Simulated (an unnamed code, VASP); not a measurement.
# Two plane-wave programs on GeBiH3

File INCAR:

```
SYSTEM = GeBiH3
PREC     = Accurate       ! precision mode
ENCUT    = 600            ! plane-wave cutoff, eV
EDIFF    = 1E-6           ! SCF threshold, eV
ISMEAR   = 0              ! smearing method
SIGMA    = 0.1            ! smearing width, eV
LREAL    = .FALSE.        ! projectors in reciprocal space
LASPH    = .TRUE.         ! aspherical terms in the spheres
NELM     = 80             ! most SCF steps
ALGO     = Normal         ! electronic algorithm
ISIF     = 3              ! what is computed and relaxed
LWAVE    = .FALSE.        ! write WAVECAR
LCHARG   = .FALSE.        ! write CHGCAR
GGA      = PE             ! functional
IBRION   = 2              ! ionic algorithm
NSW      = 90             ! ionic steps
EDIFFG   = -0.04          ! ionic threshold
```

File KPOINTS:

```
Automatic mesh
0
G
  4 4 4
  0 0 0
```

POSCAR

```
GeBiH3
1.0
   -2.8853478600      2.8853478600      4.0804980700
    2.8853478600     -2.8853478600      4.0804980700
    2.8853478600      2.8853478600     -4.0804980700
Ge Bi H
2 2 6
Direct
    0.5000000000      0.5000000000      0.0000000000
    0.0000000000      0.0000000000      0.0000000000
    0.7500000000      0.2500000000      0.5000000000
    0.2500000000      0.7500000000      0.5000000000
    0.2686814400      0.7686814400      0.0373628800
    0.7686814400      0.7313185600      0.5000000000
    0.7500000000      0.7500000000      0.0000000000
    0.7313185600      0.2313185600      0.9626371200
    0.2313185600      0.2686814400      0.5000000000
    0.2500000000      0.2500000000      0.0000000000
```

Input for the unnamed code:

```yaml
crystal:
  lattice:
    - [-2.88534786, 2.88534786, 4.08049807]
    - [2.88534786, -2.88534786, 4.08049807]
    - [2.88534786, 2.88534786, -4.08049807]
  atoms:
    - { symbol: Ge, position: [0.5, 0.5, 0.0] }
    - { symbol: Ge, position: [0.0, 0.0, 0.0] }
    - { symbol: Bi, position: [0.75, 0.25, 0.5] }
    - { symbol: Bi, position: [0.25, 0.75, 0.5] }
    - { symbol: H, position: [0.26868144, 0.76868144, 0.03736288] }
    - { symbol: H, position: [0.76868144, 0.73131856, 0.5] }
    - { symbol: H, position: [0.75, 0.75, 0.0] }
    - { symbol: H, position: [0.73131856, 0.23131856, 0.96263712] }
    - { symbol: H, position: [0.23131856, 0.26868144, 0.5] }
    - { symbol: H, position: [0.25, 0.25, 0.0] }
basis:
  ecutwfc: 420
kpoints:
  mp_grid: { grid: [4, 4, 4] }
hamiltonian:
  xc: pbe
scf:
  occupations: { method: gaussian, width: 0.1 }
  lower_state_search: "off"
output:
  forces: true
  stress: true
  eigenvalues: true
relax:
  adjacent_minimum: "off"
  f_tol: 0.04
  max_steps: 70
  cell: { stress_tol: 0.4 }
```

Alike in both runs: task relaxation of cell and atoms; functional PBE; k mesh 4 × 4 × 4; occupations gaussian, width 0.1 eV; no spin polarisation.

```csv
,VASP,unnamed code
version,VASP 6.6.1,unnamed code
potentials or method,"VASP PAW PBE potentials, release 64 (Ge_d, Bi_d, H)","scalar-relativistic, plane waves, PAW"
plane-wave cutoff (eV),600,420
valence electrons in the cell,64,64
```

|  | VASP | unnamed code | unnamed code less VASP |
| --- | --- | --- | --- |
| gap on the k mesh at the Fermi level, each at its own relaxed structure (eV) | none | none | - |
| relaxed volume (Å³/atom) | 12.39 | 12.65 | +0.260 |
| relaxed length of the cell vector where the two differ most in proportion (Å) | 5.595 | 5.579 | -0.0157 |

A gap of «none» marks a metal or a gap that the smearing closes.

The k mesh is coarse, so the values compare programs but aren't converged. Spin-orbit coupling is off throughout.

Cost of the runs:

- unnamed code: 115 s of wall time on 1 thread of an Intel Xeon at 2.5 GHz (Skylake/Cascade Lake), started by `dft run input.yaml --threads 1 --pin off --max-ram 2560MiB --backend cpu --events-out ev --progress --plain --runs-dir out`.

Each run was timed once on a host shared with other jobs, which can slow it. The unnamed code's time covers its whole relaxation, of 11 steps. The unnamed code was a development build.
